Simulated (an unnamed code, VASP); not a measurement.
**Al4Ru3Rh in VASP and in the unnamed code**

```
Rh Al Ru
1.0
     3.00436    0.00000    0.00000
     0.00000    4.24880    0.00000
     0.00000    0.00000   22.37320
Rh Al Ru
1 4 3
Direct
  0.75000 0.00000 0.35888
  0.25000 0.50000 0.35825
  0.25000 0.00000 0.45295
  0.25000 0.50000 0.54705
  0.25000 0.00000 0.64175
  0.75000 0.50000 0.45305
  0.75000 0.00000 0.54695
  0.75000 0.50000 0.64112
```

Alike in both runs: task single point; functional PBE; k mesh 12 × 9 × 1; occupations fermi-dirac, width 0.1 eV; no spin polarisation.

|  | VASP | unnamed code |
| --- | --- | --- |
| version | VASP 6.6.1 | unnamed code |
| potentials or method | VASP PAW PBE potentials, release 64 (Rh_pv, Al, Ru_pv), cutoff 520 eV | all-electron LAPW, scalar-relativistic |

|  | VASP | unnamed code | unnamed code less VASP |
| --- | --- | --- | --- |
| rms of the force components (eV/Å) | 0.033 | 0.034 | +0.0009 |

The unnamed code ran all-electron here, and VASP with PAW potentials.

Cost of the runs:

- unnamed code: 256 s of wall time on 3 threads of an Arm Neoverse V1, started by `dft run input.yaml --threads 3 --pin off --max-ram 8192MiB --backend cpu --events-out ev --progress --plain --runs-dir out`.

Each run was timed once on a shared host, so it is rough. A time includes anything else that the run computed. The unnamed code was a development build. These times show the scale of the cost.
